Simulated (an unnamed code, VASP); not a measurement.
Two plane-wave programs on PtS2

```
CELL_PARAMETERS angstrom
3.58327 0.00000 0.00000
-1.79164 3.10321 0.00000
0.00000 0.00000 4.66283
ATOMIC_POSITIONS crystal
Pt 0.00119 0.00000 0.00000
S 0.30090 0.66667 0.25874
S 0.69184 0.33333 0.74126
```

Change from the starting cell: mode 4 frozen in at -0.103 Å and mode 6 at -0.013 Å (largest displacements).

Alike in both runs: task single point; functional PBE; dispersion D3(BJ); k mesh 12 × 12 × 8; occupations gaussian, width 0.03 eV; no spin polarisation.

|  | VASP | unnamed code |
| --- | --- | --- |
| version | VASP 6.6.1 | unnamed code |
| potentials or method | VASP PAW PBE potentials, release 64 (Pt, S) | scalar-relativistic, plane waves, PAW |
| plane-wave cutoff (eV) | 500 | 420 |
| valence electrons in the cell | 22 | 30 |

```csv
,VASP,unnamed code,unnamed code less VASP
gap on the k mesh at the Fermi level (eV),none,none,-
pressure (GPa),0.7,1.1,+0.46
"traceless stress, the component that is largest in VASP (GPa)",6.28,6.34,+0.060
rms of the force components (eV/Å),0.511,0.517,+0.0064
```

Atom by atom the forces differ by 0.020 eV/Å (rms over components). A gap of «none» marks a metal or a gap that the smearing closes. VASP's potentials hold 22 valence electrons a cell and the unnamed code's 30, so a difference there can come from the potentials and not from the codes.

Neither program's run includes spin-orbit coupling.

Cost of the runs:

|  | VASP | unnamed code |
| --- | --- | --- |
| wall time | not given | 16 s |
| run on | 1 core | 1 thread |
| processor | virtual AMD Turin | AMD EPYC 9R45 (Zen 5) |
| launch command | `mpirun -np 1 vasp_std > vasp.out` | `dft run input.yaml --threads 1 --pin off --max-ram 2048MiB --backend cpu --events-out ev --progress --plain --runs-dir out` |

Each run was timed once on a shared host, so it is rough. A run may also have computed things that aren't shown. The unnamed code was a development build.
